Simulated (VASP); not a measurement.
A run of VASP 6.6.1:

The input POSCAR:

```
SiC
1.0
    3.0760000000      0.0000000000      0.0000000000
   -1.5380000000      2.6638941420      0.0000000000
    0.0000000000      0.0000000000      5.0480000000
Si C
2 2
Direct
    0.6666666667      0.3333333333      0.5000000000
    0.3333333333      0.6666666667      0.0000000000
    0.6666666667      0.3333333333      0.8850000000
    0.3333333333      0.6666666667      0.3850000000
```

File INCAR.step1:

```
SYSTEM = SiC
ALGO     = Normal         ! electronic algorithm
EDIFF    = 1E-5           ! SCF threshold, eV
ENCUT    = 640            ! plane-wave cutoff, eV
GGA      = PE             ! functional
GGA_COMPAT= .FALSE.      
ISIF     = 2              ! what is computed and relaxed
ISMEAR   = -1             ! smearing method
KPAR     = 8            
LASPH    = .TRUE.         ! aspherical terms in the spheres
LCHARG   = .FALSE.        ! write CHGCAR
LREAL    = .FALSE.        ! projectors in reciprocal space
LWAVE    = .TRUE.         ! write WAVECAR
NBANDS   = 16             ! bands
NELM     = 120            ! most SCF steps
PREC     = Accurate       ! precision mode
SIGMA    = 0.05           ! smearing width, eV
```

File INCAR.step2:

```
SYSTEM = SiC
AEXX     = 0.3            ! exact-exchange fraction
ALGO     = Normal         ! electronic algorithm
EDIFF    = 1E-6           ! SCF threshold, eV
ENCUT    = 640            ! plane-wave cutoff, eV
GGA      = PE             ! functional
GGA_COMPAT= .FALSE.      
HFSCREEN = 0.2            ! screening, 1/A
ISIF     = 2              ! what is computed and relaxed
ISMEAR   = -1             ! smearing method
ISTART   = 1            
KPAR     = 8            
LASPH    = .TRUE.         ! aspherical terms in the spheres
LCHARG   = .FALSE.        ! write CHGCAR
LHFCALC  = .TRUE.         ! exact exchange
LREAL    = .FALSE.        ! projectors in reciprocal space
LWAVE    = .FALSE.        ! write WAVECAR
NBANDS   = 16             ! bands
NELM     = 120            ! most SCF steps
PREC     = Accurate       ! precision mode
PRECFOCK = Normal       
SIGMA    = 0.05           ! smearing width, eV
```

File KPOINTS:

```
k-points
0
G
  5 5 3
  0 0 0
```

Potentials or basis: VASP PAW PBE potentials, release 64 (Si, C).

Run with:

```bash
$ cat potpaw_PBE.64/Si/POTCAR potpaw_PBE.64/C/POTCAR > POTCAR
$ cp INCAR.step1 INCAR
$ mpirun -np 8 vasp_std > vasp.out
$ cp INCAR.step2 INCAR
$ mpirun -np 8 vasp_std > vasp.out
```

Hardware: 8 MPI ranks on Intel(R) Xeon(R) 6975P-C (Granite Rapids), on a shared host.

Task: How long does it take, and how much memory?

Result: It took 65 s on 8 MPI ranks on Intel(R) Xeon(R) 6975P-C (Granite Rapids) (shared host), peak memory 0.27 GiB a rank. Counts: k points 10.
